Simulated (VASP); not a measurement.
# TaF3 (R-3m) in VASP: further runs, part 2 of 2

VASP 6.6.1. The steps go on from the part before.

### 3 Single point, PBE

File INCAR:

```
ALGO = Fast
EDIFF = 1E-6
ENCUT = 520
GGA = PE
ISIF = 2
ISMEAR = 0
LASPH = True
LCHARG = False
LREAL = False
LWAVE = False
NBANDS = 24
NELM = 60
PREC = Accurate
SIGMA = 0.15
```

File KPOINTS:

```
k-points
0
Gamma
  14 14 14
```

File POSCAR:

```
TaF3
1.0
    3.9037898046      0.1013971378      0.1013971378
    0.1013971378      3.9037898046      0.1013971378
    0.1013971378      0.1013971378      3.9037898046
Ta F
1 3
Direct
    0.0000000000      0.0000000000      0.0000000000
    0.5000000000      0.0000000000      0.0000000000
    0.0000000000      0.5000000000      0.0000000000
    0.0000000000      0.0000000000      0.5000000000
```

Potentials or basis: VASP PAW PBE potentials, release 64 (Ta_pv, F).

Run with:

```bash
> cat potpaw_PBE.64/Ta_pv/POTCAR potpaw_PBE.64/F/POTCAR > POTCAR
> mpirun -np 1 vasp_std > vasp.out
```

OUTCAR:

```text
EDIFF = 1E-6
   ENCUT = 520
   GGA = PE
   ISIF = 2
   ISMEAR = 0
   LASPH = True
   LREAL = False
   NELM = 60
   PREC = Accurate

 ion  position               nearest neighbor table
   1  0.000  0.000  0.000-   2 1.95   3 1.95   4 1.95   4 1.95   3 1.95   2 1.95
   2  0.500  0.000  0.000-   1 1.95   1 1.95
   3  0.000  0.500  0.000-   1 1.95   1 1.95
   4  0.000  0.000  0.500-   1 1.95   1 1.95

  LATTYP: Found a trigonal (rhomboedric) cell.
 ALAT       =     3.9064226087
 COS(alpha) =     0.0525517938

  Lattice vectors:

 A1 = (   3.9037898046,   0.1013971378,   0.1013971378)
 A2 = (   0.1013971378,   3.9037898046,   0.1013971378)
 A3 = (   0.1013971378,   0.1013971378,   3.9037898046)

Analysis of symmetry for initial positions (statically):
=====================================================================
 Subroutine PRICEL returns:
 Original cell was already a primitive cell.

 Routine SETGRP: Setting up the symmetry group for a
 trigonal (rhombohedral) supercell.

 Subroutine GETGRP returns: Found 12 space group operations
 (whereof 12 operations were pure point group operations)
 out of a pool of 12 trial point group operations.

The static configuration has the point symmetry D_3d.

Analysis of symmetry for dynamics (positions and initial velocities):
=====================================================================
 Subroutine PRICEL returns:
 Original cell was already a primitive cell.

 Routine SETGRP: Setting up the symmetry group for a
 trigonal (rhombohedral) supercell.

 Subroutine GETGRP returns: Found 12 space group operations
 (whereof 12 operations were pure point group operations)
 out of a pool of 12 trial point group operations.

The dynamic configuration has the point symmetry D_3d.

 Subroutine INISYM returns: Found 12 space group operations
 (whereof 12 operations are pure point group operations),
 and found     1 'primitive' translations

----------------------------------------------------------------------------------------

                                     Primitive cell

  volume of cell :      59.3738

  direct lattice vectors                    reciprocal lattice vectors
     3.903789805  0.101397138  0.101397138     0.256498665 -0.006493637 -0.006493637
     0.101397138  3.903789805  0.101397138    -0.006493637  0.256498665 -0.006493637
     0.101397138  0.101397138  3.903789805    -0.006493637 -0.006493637  0.256498665

  length of vectors
     3.906422609  3.906422609  3.906422609     0.256663008  0.256663008  0.256663008

  position of ions in fractional coordinates (direct lattice)
     0.000000000  0.000000000  0.000000000
     0.500000000  0.000000000  0.000000000
     0.000000000  0.500000000  0.000000000
     0.000000000  0.000000000  0.500000000

  ion indices of the primitive-cell ions
   primitive index   ion index
                 1           1
                 2           2
                 3           3
                 4           4

----------------------------------------------------------------------------------------

 KPOINTS: k-points

Automatic generation of k-mesh.
 Grid dimensions read from file:
 generate k-points for:   14   14   14

 Generating k-lattice:

  Cartesian coordinates                     Fractional coordinates (reciprocal lattice)
     0.018321333 -0.000463831 -0.000463831     0.071428571  0.000000000  0.000000000
    -0.000463831  0.018321333 -0.000463831     0.000000000  0.071428571  0.000000000
    -0.000463831 -0.000463831  0.018321333     0.000000000  0.000000000  0.071428571

  Length of vectors
     0.018333072  0.018333072  0.018333072

  Shift w.r.t. Gamma in fractional coordinates (k-lattice)
     0.000000000  0.000000000  0.000000000

 Subroutine IBZKPT returns following result:
 ===========================================

 Found    288 irreducible k-points:

 Following reciprocal coordinates:
            Coordinates               Weight
  0.000000  0.000000  0.000000      1.000000
  0.071429 -0.000000 -0.000000      6.000000
  0.142857 -0.000000 -0.000000      6.000000
  0.214286 -0.000000 -0.000000      6.000000
  0.285714 -0.000000 -0.000000      6.000000
  0.357143 -0.000000  0.000000      6.000000
[... 16 lines left out ...]
  0.214286  0.142857  0.000000     12.000000
  0.285714  0.142857  0.000000     12.000000
 [... further k-points ...]
   k-points           NKPTS =    288   k-points in BZ     NKDIM =    288   number of bands    NBANDS=     24
   number of dos      NEDOS =    301   number of ions     NIONS =      4
   total plane-waves  NPLWV =  27000
   dimension x,y,z NGX =    30 NGY =   30 NGZ =   30
   dimension x,y,z NGXF=    60 NGYF=   60 NGZF=   60
   ions per type =               1   3
   NGX,Y,Z   is equivalent  to a cutoff of  12.77, 12.77, 12.77 a.u.
   NGXF,Y,Z  is equivalent  to a cutoff of  25.53, 25.53, 25.53 a.u.
 SYSTEM =  unknown system
   PREC   = accura    normal or accurate (medium, high low for compatibility)
   ISTART =      0    job   : 0-new  1-cont  2-samecut
   ICHARG =      2    charge: 1-file 2-atom 10-const
   ISPIN  =      1    spin polarized calculation?
   LNONCOLLINEAR =      F non collinear calculations
   LSORBIT =      F    spin-orbit coupling
   LASPH  =      T    aspherical Exc in radial PAW
   ENCUT  =  520.0 eV  38.22 Ry    6.18 a.u.   7.26  7.26  7.26*2*pi/ulx,y,z
   NELM   =     60;   NELMIN=  2; NELMDL= -5     # of ELM steps
   EDIFF  = 0.1E-05   stopping-criterion for ELM
   LREAL  =      F    real-space projection
   EDIFFG = 0.1E-04   stopping-criterion for IOM
   NSW    =      0    number of steps for IOM
   IBRION =     -1    ionic relax: 0-MD 1-quasi-New 2-CG
   NFREE  =      0    steps in history (QN), initial steepest desc. (CG)
   ISIF   =      2    stress and relaxation
   ISYM   =      2    0-nonsym 1-usesym 2-fastsym
   POTIM  = 0.5000    time-step for ionic-motion
   TEBEG  =    0.0;   TEEND  =   0.0 temperature during run
   PSTRESS=    0.0 pullay stress
   NELECT =      32.0000    total number of electrons
   NUPDOWN=      -1.0000    fix difference up-down
   EMIN   =  10.00;   EMAX   =-10.00  energy-range for DOS
   EFERMI =   0.00;   METHOD = LEGACY
   ISMEAR =     0;   SIGMA  =   0.15  broadening in eV -4-tet -1-fermi 0-gaus
   EFERMI_NEDOS =   21; number of points for ismear=-14 and -15
   IALGO  =     68    algorithm
   IMIX   =      4    mixing-type and parameters
     AMIX     =   0.40;   BMIX     =  1.00
     AMIX_MAG =   1.60;   BMIX_MAG =  1.00
  volume/ion in A,a.u.               =      14.84       100.17
  Fermi-wavevector in a.u.,A,eV,Ry     =   1.332273  2.517631 24.149685  1.774952
  Thomas-Fermi vector in A             =   2.461221
   LORBIT       =      0    0 simple, 1 ext, 2 COOP (PROOUT), +10 PAW based schemes
   GGA     = PE    functional components
   LHFCALC =     F    Hartree Fock is set to
   AEXX    =    0.0000 exact exchange contribution
   IVDW    =     0    specifies the selected vdW correction
   LEPSILON=     F    determine dielectric tensor
   LRPA    =     F    only Hartree local field effects (RPA)
 non-spin polarized calculation
 RMM-DIIS sequential band-by-band and
 Gauss-broadening in eV      SIGMA  =   0.15
  energy-cutoff  :      520.00
  volume of cell :       59.37
 maximum number of plane-waves:      1623
 NGX is ok and might be reduce to    30

 number of electron      32.0000034 magnetization

 Free energy of the ion-electron system (eV)
  ---------------------------------------------------
  ext. energy  EPLUGINS =         0.00000000
  ---------------------------------------------------
  free energy    TOTEN  =       -26.09252235 eV

  energy without entropy =      -26.06533309  energy(sigma->0) =      -26.07892772

 E-fermi :   4.9220     XC(G=0):  -9.0530

 val. band max:        4.9213659637   @ k =   0.3571  -0.0000   0.0000
 cond. band min:       4.9233329787   @ k =  -0.2143   0.5000   0.2143
 fundamental gap:      0.0019670150
 Fermi energy:         4.9220118442

 k-point     1 :       0.0000    0.0000    0.0000
  band No.  band energies     occupation
      1     -32.2291      2.00000
      2     -32.1054      2.00000
      3     -32.1054      2.00000
      4     -24.1325      2.00000
      5     -23.7859      2.00000
      6     -23.7859      2.00000
[... 637 lines left out ...]
     23      13.0948      0.00000
     24      14.0669      0.00000

 [... further k-points ...]

------------------------ aborting loop because EDIFF is reached ----------------------------------------

  FORCE on cell =-STRESS in cart. coord.  units (eV):
  Direction    XX          YY          ZZ          XY          YZ          ZX
  --------------------------------------------------------------------------------------
  -------------------------------------------------------------------------------------
  Total        9.2767323      9.2767323      9.2767323      0.7337044      0.7337044      0.7337044
  in kB      250.3288812    250.3288812    250.3288812     19.7987188     19.7987188     19.7987188
  external PRESSURE =     250.3288812 kB  Pullay stress =       0.0000000 kB

 VOLUME and BASIS-vectors are now :
 -----------------------------------------------------------------------------
  energy-cutoff  :      520.00
  volume of cell :       59.37
      direct lattice vectors                 reciprocal lattice vectors
     3.903789805  0.101397138  0.101397138     0.256498665 -0.006493637 -0.006493637
     0.101397138  3.903789805  0.101397138    -0.006493637  0.256498665 -0.006493637
     0.101397138  0.101397138  3.903789805    -0.006493637 -0.006493637  0.256498665

 POSITION                                       TOTAL-FORCE (eV/Angst)
 -----------------------------------------------------------------------------------
      0.00000      0.00000      0.00000         0.000000     -0.000000     -0.000000
      1.95189      0.05070      0.05070        -0.000000      0.000000      0.000000
      0.05070      1.95189      0.05070        -0.000000     -0.000000     -0.000000
      0.05070      0.05070      1.95189         0.000000     -0.000000     -0.000000
 -----------------------------------------------------------------------------------
    total drift:                                0.000000      0.000000      0.000000

  FREE ENERGIE OF THE ION-ELECTRON SYSTEM (eV)
  ---------------------------------------------------
  free  energy   TOTEN  =       -26.0925223480 eV

  energy  without entropy=      -26.0653330883  energy(sigma->0) =      -26.07892772
```

stdout:

```text
POSCAR found type information on POSCAR TaF
 POSCAR found :  2 types and       4 ions
 scaLAPACK will be used
 LDA part: xc-table for (Slater+PW92), standard interpolation
 POSCAR, INCAR and KPOINTS ok, starting setup
 FFT: planning ... GRIDC
 FFT: planning ... GRID_SOFT
 FFT: planning ... GRID
 WAVECAR not read
 entering main loop
```

It took 8.7 min on 1 thread of Oxide Virtual Turin-like, shared host; peak memory 0.4 GiB.

Results:

```
Free energy            : -26.0925 eV
Pressure               : 25.0 GPa
Band gap on the k mesh : zero (bands 16 and 17 overlap by 2.93 eV)
```

Levels at points of the mesh, in eV from the Fermi level:
```
           k point  band 14  band 15  band 16  band 17  band 18  band 19
(0.00, 0.00, 0.00)    -9.04    -9.01    -1.41    -1.22    -1.22    -0.28
(0.50, 0.00, 0.00)    -9.28    -9.02    -1.16     0.34     0.39     2.33
(0.50, 0.50, 0.00)    -9.56    -8.51     0.42     0.51     1.47     3.29
(0.50, 0.50, 0.50)    -8.51    -8.50     1.72     1.72     1.82     3.72
```

Caveat: the cell stands under pressure; spin-orbit coupling is left out, which moves the levels of the heavy elements.
